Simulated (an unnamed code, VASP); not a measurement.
Sn3Se: VASP beside the unnamed code

File INCAR:

```
PREC = Accurate ; ENCUT = 520
EDIFF = 1E-7 ; ISMEAR = 0
SIGMA = 0.15 ; LREAL = False
LASPH = True ; NELM = 60
ALGO = Normal ; ISIF = 2
LWAVE = False ; LCHARG = False
GGA = PS ; NBANDS = 32
```

KPOINTS

```
Automatic mesh
0
Gamma
  12 12 12
```

The input POSCAR:

```
Sn3Se
1.0
    0.0000000000      3.6581854746      3.6581854746
    3.6581854746      0.0000000000      3.6581854746
    3.6581854746      3.6581854746      0.0000000000
Sn Se
3 1
Direct
    0.2500000000      0.2500000000      0.2500000000
    0.7500000000      0.7500000000      0.7500000000
    0.5068339892      0.5068339892      0.4931660108
    0.0000000000      0.0000000000      0.0000000000
```

Input for the unnamed code:

```yaml
crystal:
  lattice:
    - [0.0, 3.6581854746, 3.6581854746]
    - [3.6581854746, 0.0, 3.6581854746]
    - [3.6581854746, 3.6581854746, 0.0]
  atoms:
    - { symbol: Sn, position: [0.25, 0.25, 0.25] }
    - { symbol: Sn, position: [0.75, 0.75, 0.75] }
    - { symbol: Sn, position: [0.5068339892, 0.5068339892, 0.4931660108] }
    - { symbol: Se, position: [0.0, 0.0, 0.0] }
basis:
  ecutwfc: 420
kpoints:
  mp_grid: { grid: [12, 12, 12] }
hamiltonian:
  xc: pbesol
scf:
  occupations: { method: gaussian, width: 0.15 }
output:
  forces: true
  stress: true
  eigenvalues: true
```

Alike in both runs: task single point; functional PBEsol; k mesh 12 × 12 × 12; occupations gaussian, width 0.15 eV; no spin polarisation.

|  | VASP | unnamed code |
| --- | --- | --- |
| version | VASP 6.6.1 | unnamed code |
| potentials or method | VASP PAW PBE potentials, release 64 (Sn_d, Se) | scalar-relativistic, plane waves, PAW |
| plane-wave cutoff (eV) | 520 | 420 |
| valence electrons in the cell | 48 | 58 |

The unnamed code gave:

| Quantity | Value |
| --- | --- |
| gap on the k mesh at the Fermi level (eV) | none |
| pressure (GPa) | 0.1 |
| rms of the force components (eV/Å) | 0.051 |

Question: What did VASP give for the same quantities?

Answer: gap on the k mesh at the Fermi level (eV): none; pressure (GPa): 0.1; rms of the force components (eV/Å): 0.052.

VASP's potentials were made for PBE, not for PBEsol. Atom by atom the forces differ by 0.000 eV/Å (rms over components). A gap of «none» marks a metal or a gap that the smearing closes. VASP's potentials hold 48 valence electrons a cell and the unnamed code's 58, so a difference there can come from the potentials and not from the codes.

How long it took:

- unnamed code: 23 s of wall time on 1 thread of an Intel Xeon 6975P-C (Granite Rapids), started by `dft run input.yaml --threads 1 --pin off --max-ram 2560MiB --backend cpu --events-out ev --progress --plain --runs-dir out`.

Each run was timed once on a shared host, so it is rough. A run may also have computed things that aren't shown. The unnamed code was a development build.
